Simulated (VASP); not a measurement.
# Si (I4_1/amd) in VASP: single point with PBE

Aim: the single point of Si with PBE.

Everything below comes from runs of VASP 6.6.1. Logs are shortened: lines on timing, memory, paths and dates and some standing lists are left out, and cuts for length are marked.

**1. The cell of the first run**

The structure is tetragonal, space group I4_1/amd (No. 141). The conventional cell has a = 3.853 Å, b = 3.853 Å, c = 5.552 Å, α = 90.00°, β = 90.00°, γ = 90.00°. Within 3.1 Å of Si (site symmetry -4m2) lie 4 Si at 2.37 Å.

**2. Single point, PBE (strained cell)**

The input, INCAR:

```
SYSTEM = Si
PREC = Accurate ; ENCUT = 500
EDIFF = 1E-6 ; ISMEAR = 0
SIGMA = 0.02 ; LREAL = .False.
LASPH = .True. ; NELM = 120
ALGO = Normal ; ISIF = 2
LWAVE = .False. ; LCHARG = .False.
GGA = PE ; NBANDS = 11
GGA_COMPAT = .False.
```

The input, KPOINTS:

```
regular mesh
0
Gamma
  8 8 8
  0 0 0
```

The input, POSCAR:

```
Si
1.0
    0.0000000000      2.7242028850      2.7761895428
    2.7242028850      0.0000000000      2.7761895428
    2.7242028850      2.7242028850      0.0000000000
Si
2
Direct
    0.0000000000      0.0000000000      0.0000000000
    0.2500000000      0.2500000000      0.2500000000
```

Potentials or basis: VASP PAW PBE potentials, release 64 (Si).

Command:

```sh
> cat potpaw_PBE.64/Si/POTCAR > POTCAR
> mpirun -np 1 vasp_std > vasp.out
```

OUTCAR:

```text
SYSTEM = Si
   PREC = Accurate
   ENCUT = 500
   EDIFF = 1E-6
   ISMEAR = 0
   LREAL = .False.
   LASPH = .True.
   NELM = 120
   ISIF = 2
   GGA = PE

 ion  position               nearest neighbor table
   1  0.000  0.000  0.000-   2 2.37   2 2.37   2 2.37   2 2.37
   2  0.250  0.250  0.250-   1 2.37   1 2.37   1 2.37   1 2.37

  LATTYP: Found a body centered tetragonal cell.
 ALAT       =     3.8526046666
 C/A-ratio  =     1.4412013601

  Lattice vectors:

 A1 = (  -2.7242028850,   0.0000000000,   2.7761895428)
 A2 = (   2.7242028850,   0.0000000000,   2.7761895428)
 A3 = (   0.0000000000,   2.7242028850,  -2.7761895428)

Analysis of symmetry for initial positions (statically):
=====================================================================
 Subroutine PRICEL returns:
 Original cell was already a primitive cell.

 Routine SETGRP: Setting up the symmetry group for a
 body centered tetragonal supercell.

 Subroutine GETGRP returns: Found 16 space group operations
 (whereof  8 operations were pure point group operations)
 out of a pool of 16 trial point group operations.

The static configuration has the point symmetry D_2d.
 The point group associated with its full space group is D_4h.

Analysis of symmetry for dynamics (positions and initial velocities):
=====================================================================
 Subroutine PRICEL returns:
 Original cell was already a primitive cell.

 Routine SETGRP: Setting up the symmetry group for a
 body centered tetragonal supercell.

 Subroutine GETGRP returns: Found 16 space group operations
 (whereof  8 operations were pure point group operations)
 out of a pool of 16 trial point group operations.

The dynamic configuration has the point symmetry D_2d.
 The point group associated with its full space group is D_4h.

 Subroutine INISYM returns: Found 16 space group operations
 (whereof  8 operations are pure point group operations),
 and found     1 'primitive' translations

----------------------------------------------------------------------------------------

                                     Primitive cell

  volume of cell :      41.2058

  direct lattice vectors                    reciprocal lattice vectors
     0.000000000  2.724202885  2.776189543    -0.183539927  0.183539927  0.180102977
     2.724202885  0.000000000  2.776189543     0.183539927 -0.183539927  0.180102977
     2.724202885  2.724202885  0.000000000     0.183539927  0.183539927 -0.180102977

  length of vectors
     3.889538499  3.889538499  3.852604667     0.315928619  0.315928619  0.315928619

  position of ions in fractional coordinates (direct lattice)
     0.000000000  0.000000000  0.000000000
     0.250000000  0.250000000  0.250000000

  ion indices of the primitive-cell ions
   primitive index   ion index
                 1           1
                 2           2

----------------------------------------------------------------------------------------

 KPOINTS: regular mesh

Automatic generation of k-mesh.
 Grid dimensions read from file:
 generate k-points for:    8    8    8

 Generating k-lattice:

  Cartesian coordinates                     Fractional coordinates (reciprocal lattice)
    -0.022942491  0.022942491  0.022512872     0.125000000  0.000000000  0.000000000
     0.022942491 -0.022942491  0.022512872     0.000000000  0.125000000  0.000000000
     0.022942491  0.022942491 -0.022512872     0.000000000  0.000000000  0.125000000

  Length of vectors
     0.039491077  0.039491077  0.039491077

  Shift w.r.t. Gamma in fractional coordinates (k-lattice)
     0.000000000  0.000000000  0.000000000

 Subroutine IBZKPT returns following result:
 ===========================================

 Found     59 irreducible k-points:

 Following reciprocal coordinates:
            Coordinates               Weight
  0.000000  0.000000  0.000000      1.000000
  0.125000 -0.000000  0.000000      8.000000
  0.250000 -0.000000  0.000000      8.000000
  0.375000 -0.000000  0.000000      8.000000
  0.500000 -0.000000  0.000000      4.000000
  0.125000  0.125000  0.000000      2.000000
[... 16 lines left out ...]
  0.250000 -0.000000  0.125000     16.000000
  0.375000 -0.000000  0.125000     16.000000
 [... further k-points ...]
   k-points           NKPTS =     59   k-points in BZ     NKDIM =     59   number of bands    NBANDS=     11
   number of dos      NEDOS =    301   number of ions     NIONS =      2
   total plane-waves  NPLWV =  21952
   dimension x,y,z NGX =    28 NGY =   28 NGZ =   28
   dimension x,y,z NGXF=    56 NGYF=   56 NGZF=   56
   ions per type =               2
   NGX,Y,Z   is equivalent  to a cutoff of  11.97, 11.97, 12.08 a.u.
   NGXF,Y,Z  is equivalent  to a cutoff of  23.94, 23.94, 24.16 a.u.
 SYSTEM =  Si
   PREC   = accura    normal or accurate (medium, high low for compatibility)
   ISTART =      0    job   : 0-new  1-cont  2-samecut
   ICHARG =      2    charge: 1-file 2-atom 10-const
   ISPIN  =      1    spin polarized calculation?
   LNONCOLLINEAR =      F non collinear calculations
   LSORBIT =      F    spin-orbit coupling
   LASPH  =      T    aspherical Exc in radial PAW
   ENCUT  =  500.0 eV  36.75 Ry    6.06 a.u.   7.09  7.09  7.02*2*pi/ulx,y,z
   NELM   =    120;   NELMIN=  2; NELMDL= -5     # of ELM steps
   EDIFF  = 0.1E-05   stopping-criterion for ELM
   LREAL  =      F    real-space projection
   EDIFFG = 0.1E-04   stopping-criterion for IOM
   NSW    =      0    number of steps for IOM
   IBRION =     -1    ionic relax: 0-MD 1-quasi-New 2-CG
   NFREE  =      0    steps in history (QN), initial steepest desc. (CG)
   ISIF   =      2    stress and relaxation
   ISYM   =      2    0-nonsym 1-usesym 2-fastsym
   POTIM  = 0.5000    time-step for ionic-motion
   TEBEG  =    0.0;   TEEND  =   0.0 temperature during run
   PSTRESS=    0.0 pullay stress
   NELECT =       8.0000    total number of electrons
   NUPDOWN=      -1.0000    fix difference up-down
   EMIN   =  10.00;   EMAX   =-10.00  energy-range for DOS
   EFERMI =   0.00;   METHOD = LEGACY
   ISMEAR =     0;   SIGMA  =   0.02  broadening in eV -4-tet -1-fermi 0-gaus
   EFERMI_NEDOS =   21; number of points for ismear=-14 and -15
   IALGO  =     38    algorithm
   IMIX   =      4    mixing-type and parameters
     AMIX     =   0.40;   BMIX     =  1.00
     AMIX_MAG =   1.60;   BMIX_MAG =  1.00
  volume/ion in A,a.u.               =      20.60       139.04
  Fermi-wavevector in a.u.,A,eV,Ry     =   0.947950  1.791366 12.226324  0.898609
  Thomas-Fermi vector in A             =   2.076092
   LORBIT       =      0    0 simple, 1 ext, 2 COOP (PROOUT), +10 PAW based schemes
   GGA     = PE    functional components
   LHFCALC =     F    Hartree Fock is set to
   AEXX    =    0.0000 exact exchange contribution
   IVDW    =     0    specifies the selected vdW correction
   LEPSILON=     F    determine dielectric tensor
   LRPA    =     F    only Hartree local field effects (RPA)
 non-spin polarized calculation
 Gauss-broadening in eV      SIGMA  =   0.02
  energy-cutoff  :      500.00
  volume of cell :       41.21
 maximum number of plane-waves:      1058
   NGX = 15   NGY = 15   NGZ = 13

 number of electron       8.0000000 magnetization

 Free energy of the ion-electron system (eV)
  ---------------------------------------------------
  ext. energy  EPLUGINS =         0.00000000
  ---------------------------------------------------
  free energy    TOTEN  =       -10.84239066 eV

  energy without entropy =      -10.84239066  energy(sigma->0) =      -10.84239066

 E-fermi :   5.6956     XC(G=0):  -9.2969

 val. band max:        5.5864406557   @ k =   0.0000   0.0000   0.0000
 cond. band min:       6.1483948971   @ k =   0.3750   0.0000   0.3750
 fundamental gap:      0.5619542414
 Fermi energy:         5.6955620599

 k-point     1 :       0.0000    0.0000    0.0000
  band No.  band energies     occupation
      1      -6.2215      2.00000
      2       5.4518      2.00000
      3       5.5864      2.00000
      4       5.5864      2.00000
      5       8.0728      0.00000
      6       8.0728      0.00000
      7       8.1423      0.00000
      8       8.5824      0.00000
      9      13.0750      0.00000
     10      13.3884      0.00000
     11      13.4147      0.00000

 k-point     2 :       0.1250   -0.0000    0.0000
  band No.  band energies     occupation
      1      -6.0223      2.00000
      2       3.9510      2.00000
      3       5.2102      2.00000
      4       5.3141      2.00000
      5       7.9541      0.00000
      6       8.4901      0.00000
      7       8.5297      0.00000
      8      10.0051      0.00000
      9      12.6424      0.00000
     10      12.9087      0.00000
     11      14.1605      0.00000

 k-point     3 :       0.2500   -0.0000    0.0000
  band No.  band energies     occupation
      1      -5.4419      2.00000
      2       1.6685      2.00000
      3       4.7327      2.00000
      4       4.8704      2.00000
      5       7.4652      0.00000
      6       9.0075      0.00000
      7       9.0471      0.00000
      8      12.2160      0.00000
      9      12.6936      0.00000
     10      12.7681      0.00000
     11      14.4558      0.00000

 k-point     4 :       0.3750   -0.0000    0.0000
  band No.  band energies     occupation
      1      -4.5742      2.00000
      2      -0.3028      2.00000
      3       4.3971      2.00000
      4       4.5632      2.00000
      5       7.0973      0.00000
      6       8.9437      0.00000
      7       9.0563      0.00000
      8      13.3632      0.00000
      9      14.0192      0.00000
     10      14.0928      0.00000
     11      15.0095      0.00000

 k-point     5 :       0.5000   -0.0000    0.0000
  band No.  band energies     occupation
      1      -3.9613      2.00000
      2      -1.2922      2.00000
      3       4.2813      2.00000
      4       4.4585      2.00000
      5       6.9677      0.00000
      6       8.8379      0.00000
      7       8.9634      0.00000
      8      13.2359      0.00000
      9      15.9180      0.00000
     10      16.1074      0.00000
     11      16.5464      0.00000
[... 211 lines left out ...]
 k-point    21 :       0.5000    0.5000    0.0000
  band No.  band energies     occupation
      1      -2.2519      2.00000
      2      -2.2519      2.00000
      3       2.8613      2.00000
      4       2.8613      2.00000
      5       6.4061      0.00000
      6       6.4061      0.00000
      7      15.4251      0.00000
      8      15.4251      0.00000
      9      16.3762      0.00000
     10      16.3762      0.00000
     11      18.0220      0.00000

 k-point    22 :       0.1250    0.0000    0.1250
  band No.  band energies     occupation
      1      -5.9523      2.00000
      2       4.2208      2.00000
      3       4.6934      2.00000
      4       4.7779      2.00000
      5       7.5235      0.00000
      6       9.1378      0.00000
      7       9.2875      0.00000
      8       9.6854      0.00000
      9      12.1246      0.00000
     10      13.4571      0.00000
     11      14.4717      0.00000

 k-point    23 :       0.2500   -0.0000    0.1250
  band No.  band energies     occupation
      1      -5.4926      2.00000
      2       2.3463      2.00000
      3       4.2174      2.00000
      4       4.3507      2.00000
      5       7.6399      0.00000
      6       9.1305      0.00000
      7       9.9583      0.00000
      8      10.3000      0.00000
      9      12.9062      0.00000
     10      13.6573      0.00000
     11      15.4451      0.00000

 k-point    24 :       0.3750   -0.0000    0.1250
  band No.  band energies     occupation
      1      -4.6981      2.00000
      2       0.3289      2.00000
      3       3.7639      2.00000
      4       3.9731      2.00000
      5       7.7148      0.00000
      6       9.1567      0.00000
      7       9.9579      0.00000
      8      10.9273      0.00000
      9      14.7767      0.00000
     10      14.8040      0.00000
     11      15.3475      0.00000

 [... further k-points ...]

------------------------ aborting loop because EDIFF is reached ----------------------------------------

  FORCE on cell =-STRESS in cart. coord.  units (eV):
  Direction    XX          YY          ZZ          XY          YZ          ZX
  --------------------------------------------------------------------------------------
  -------------------------------------------------------------------------------------
  Total       -0.0150992     -0.0150992     -0.4983091      0.0000000      0.0000000     -0.0000000
  in kB       -0.5870926     -0.5870926    -19.3754304      0.0000000      0.0000000     -0.0000000
  external PRESSURE =      -6.8498719 kB  Pullay stress =       0.0000000 kB

 VOLUME and BASIS-vectors are now :
 -----------------------------------------------------------------------------
  energy-cutoff  :      500.00
  volume of cell :       41.21
      direct lattice vectors                 reciprocal lattice vectors
     0.000000000  2.724202885  2.776189543    -0.183539927  0.183539927  0.180102977
     2.724202885  0.000000000  2.776189543     0.183539927 -0.183539927  0.180102977
     2.724202885  2.724202885  0.000000000     0.183539927  0.183539927 -0.180102977

 POSITION                                       TOTAL-FORCE (eV/Angst)
 -----------------------------------------------------------------------------------
      0.00000      0.00000      0.00000         0.000000      0.000000      0.000000
      1.36210      1.36210      1.38809        -0.000000     -0.000000      0.000000
 -----------------------------------------------------------------------------------
    total drift:                                0.000000      0.000000     -0.000000

  FREE ENERGIE OF THE ION-ELECTRON SYSTEM (eV)
  ---------------------------------------------------
  free  energy   TOTEN  =       -10.8423906632 eV

  energy  without entropy=      -10.8423906632  energy(sigma->0) =      -10.84239066
```

It took 19 s on 1 thread of Intel Xeon 8481C, shared host; peak memory 0.16 GiB.

Results:

* Free energy: -10.8424 eV
* Pressure: -0.7 GPa
* Band gap on the k mesh: 0.56 eV (least direct gap 2.49 eV)

Caveat: the cell differs from its parent crystal (strained cell).
